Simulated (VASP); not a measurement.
# TaN (P-6m2) in VASP: further runs, part 3 of 3

VASP 6.6.1. The steps go on from the part before.

### Step 5. Single point, LDA

This run uses another cell than the first one, of 10.44 Å³/atom.

Contents of INCAR:

```
SYSTEM = TaN
PREC     = Accurate       ! precision mode
ENCUT    = 600            ! plane-wave cutoff, eV
EDIFF    = 1E-6           ! SCF threshold, eV
ISMEAR   = 0              ! smearing method
SIGMA    = 0.1            ! smearing width, eV
LREAL    = .False.        ! projectors in reciprocal space
LASPH    = .True.         ! aspherical terms in the spheres
NELM     = 120            ! most SCF steps
ALGO     = Normal         ! electronic algorithm
ISIF     = 2              ! what is computed and relaxed
LWAVE    = .False.        ! write WAVECAR
LCHARG   = .True.         ! write CHGCAR
GGA      = CA             ! functional
LELF     = .True.         ! ELF
LVHAR    = .True.       
NBANDS   = 15             ! bands
GGA_COMPAT= .False.
```

Contents of KPOINTS:

```
Automatic mesh
0
Gamma
  6 6 8
  0 0 0
```

Contents of POSCAR:

```
TaN
1.0
    2.9050812105      0.0000000000      0.0000000000
   -1.4525406052      2.5158741283      0.0000000000
    0.0000000000      0.0000000000      2.8555203400
Ta N
1 1
Direct
    0.3333333333      0.6666666667      0.5000000000
    0.0000000000      0.0000000000      0.0000000000
```

Potentials or basis: VASP PAW LDA potentials, release 64 (Ta_pv, N).

Run with:

```sh
cat potpaw_LDA.64/Ta_pv/POTCAR potpaw_LDA.64/N/POTCAR > POTCAR
mpirun -np 1 vasp_std > vasp.out
```

OUTCAR:

```text
SYSTEM = TaN
   PREC = Accurate
   ENCUT = 600
   EDIFF = 1E-6
   ISMEAR = 0
   LREAL = .False.
   LASPH = .True.
   NELM = 120
   ISIF = 2
   GGA = CA

 ion  position               nearest neighbor table
   1  0.333  0.667  0.500-   2 2.20   2 2.20   2 2.20   2 2.20   2 2.20   2 2.20
   2  0.000  0.000  0.000-   1 2.20   1 2.20   1 2.20   1 2.20   1 2.20   1 2.20

  LATTYP: Found a hexagonal cell.
 ALAT       =     2.9050812105
 C/A-ratio  =     0.9829399363

  Lattice vectors:

 A1 = (   2.9050812105,   0.0000000000,   0.0000000000)
 A2 = (  -1.4525406052,   2.5158741283,   0.0000000000)
 A3 = (   0.0000000000,   0.0000000000,   2.8555203400)

Analysis of symmetry for initial positions (statically):
=====================================================================
 Subroutine PRICEL returns:
 Original cell was already a primitive cell.

 Routine SETGRP: Setting up the symmetry group for a
 hexagonal supercell.

 Subroutine GETGRP returns: Found 12 space group operations
 (whereof 12 operations were pure point group operations)
 out of a pool of 24 trial point group operations.

The static configuration has the point symmetry D_3h.

[... 168 lines left out ...]
 k-point     1 :       0.0000    0.0000    0.0000
  band No.  band energies     occupation
      1     -26.0912      2.00000
      2     -25.7979      2.00000
      3     -25.7979      2.00000
      4      -9.3267      2.00000
      5       3.7795      2.00000
      6       3.7795      2.00000
      7       4.0998      2.00000
      8       5.5339      2.00000
      9      11.0788      0.00000
     10      12.1748      0.00000
     11      12.1748      0.00000
     12      12.5698      0.00000
     13      12.5698      0.00000
     14      20.9588      0.00000
[... 401 lines left out ...]
      2     -26.5527      2.00000
      3     -25.9068      2.00000
      4      -7.0874      2.00000
      5       0.7689      2.00000
      6       2.8655      2.00000
      7       3.2505      2.00000
      8       7.0714      2.00000
      9      11.7357      0.00000
     10      11.7455      0.00000
     11      13.5898      0.00000
     12      14.9728      0.00000
     13      18.4918      0.00000
     14      20.9759      0.00000
     15      21.8961      0.00000

 [... further k-points ...]
[... 5 lines left out ...]
  --------------------------------------------------------------------------------------
  -------------------------------------------------------------------------------------
  Total        0.2184990      0.2184990      0.2545720      0.0000000     -0.0000000      0.0000000
  in kB       16.7736506     16.7736506     19.5428914      0.0000000     -0.0000000      0.0000000
  external PRESSURE =      17.6967309 kB  Pullay stress =       0.0000000 kB

 VOLUME and BASIS-vectors are now :
 -----------------------------------------------------------------------------
  energy-cutoff  :      600.00
  volume of cell :       20.87
      direct lattice vectors                 reciprocal lattice vectors
     2.905081211  0.000000000  0.000000000     0.344224456  0.198738082  0.000000000
    -1.452540605  2.515874128  0.000000000     0.000000000  0.397476165  0.000000000
     0.000000000  0.000000000  2.855520340     0.000000000  0.000000000  0.350198871

 POSITION                                       TOTAL-FORCE (eV/Angst)
 -----------------------------------------------------------------------------------
     -0.00000      1.67725      1.42776        -0.000000      0.000000      0.000000
      0.00000      0.00000      0.00000         0.000000      0.000000      0.000000
 -----------------------------------------------------------------------------------
    total drift:                                0.000000     -0.000000     -0.000000

  FREE ENERGIE OF THE ION-ELECTRON SYSTEM (eV)
  ---------------------------------------------------
  free  energy   TOTEN  =       -24.7199455061 eV

  energy  without entropy=      -24.7190750461  energy(sigma->0) =      -24.71951028
```

OSZICAR:

```text
N       E                     dE             d eps       ncg     rms          rms(c)
DAV:   1     0.990824945865E+02    0.99082E+02   -0.95860E+03  1050   0.127E+03
DAV:   2    -0.242659855682E+02   -0.12335E+03   -0.11592E+03  1281   0.328E+02
DAV:   3    -0.272448694948E+02   -0.29789E+01   -0.29662E+01  1281   0.452E+01
DAV:   4    -0.272555669218E+02   -0.10697E-01   -0.10691E-01  1302   0.310E+00
DAV:   5    -0.272556239042E+02   -0.56982E-04   -0.56974E-04  1267   0.213E-01    0.249E+01
DAV:   6    -0.248501770652E+02    0.24054E+01   -0.42884E+00  1232   0.234E+01    0.106E+01
DAV:   7    -0.247598808477E+02    0.90296E-01   -0.51442E-01  1099   0.550E+00    0.719E+00
DAV:   8    -0.247255620612E+02    0.34319E-01   -0.12827E-01  1197   0.306E+00    0.133E+00
DAV:   9    -0.247201348295E+02    0.54272E-02   -0.11363E-02  1141   0.867E-01    0.180E-01
DAV:  10    -0.247200198005E+02    0.11503E-03   -0.67433E-04  1197   0.310E-01    0.125E-01
DAV:  11    -0.247199446503E+02    0.75150E-04   -0.11117E-04  1141   0.981E-02    0.120E-02
DAV:  12    -0.247199455061E+02   -0.85577E-06   -0.81631E-06  1113   0.241E-02
   1 F= -.24719946E+02 E0= -.24719510E+02  d E =-.870460E-03
```

Wall time 14 s (1 thread of Intel Xeon 8259CL, shared host); peak memory 0.14 GiB.

Results:

| Property | Result |
| --- | --- |
| Free energy | -24.7199 eV |
| Pressure | 1.8 GPa |
| Band gap on the k mesh | zero (bands 8 and 9 overlap by 0.28 eV) |

Stress tensor (GPa, compression positive):
```
1.68 0.00 0.00
0.00 1.68 0.00
0.00 0.00 1.95
```

Caveat: the k points lie up to 0.42 Å⁻¹ apart; spin-orbit coupling is left out, which moves the levels of the heavy elements.

### Step 6. The runs side by side

| task | cell | k mesh | cutoff (eV) | smearing | gap on the mesh (eV) | pressure (GPa) |
| --- | --- | --- | --- | --- | --- | --- |
| single point | a = 2.915, b = 2.915, c = 2.857 Å, angles 90.0, 90.0, 120.0°, 2 atoms | 18 × 18 × 14 | 520 | fermi-dirac 0.15 eV | none | -1.0 |
| relaxation of cell and atoms | relaxed from a = 2.905, b = 2.905, c = 2.856 Å, angles 90.0, 90.0, 120.0°, 2 atoms | 18 × 18 × 14 | 600 | gaussian 0.1 eV | none | 0.0 |
| relaxation of cell and atoms | relaxed to -3 GPa from a = 2.907, b = 2.907, c = 2.851 Å, angles 90.0, 90.0, 120.0°, 2 atoms | 18 × 18 × 14 | 600 | fermi-dirac 0.15 eV | none | -3.0 |
| single point | a = 2.905, b = 2.905, c = 2.856 Å, angles 90.0, 90.0, 120.0°, 2 atoms | 6 × 6 × 8 | 600 | gaussian 0.1 eV | none | 1.8 |

Alike in all rows: level LDA; potentials or basis VASP PAW LDA potentials, release 64 (Ta_pv, N); no spin polarisation.

Caveats: some runs use coarse meshes; spin-orbit coupling is left out, which moves the levels of the heavy elements; the cell is relaxed towards a set pressure, so the run minimises the enthalpy, not the energy (at least some runs).

Absolute energies hang on the potentials; compare differences alone.
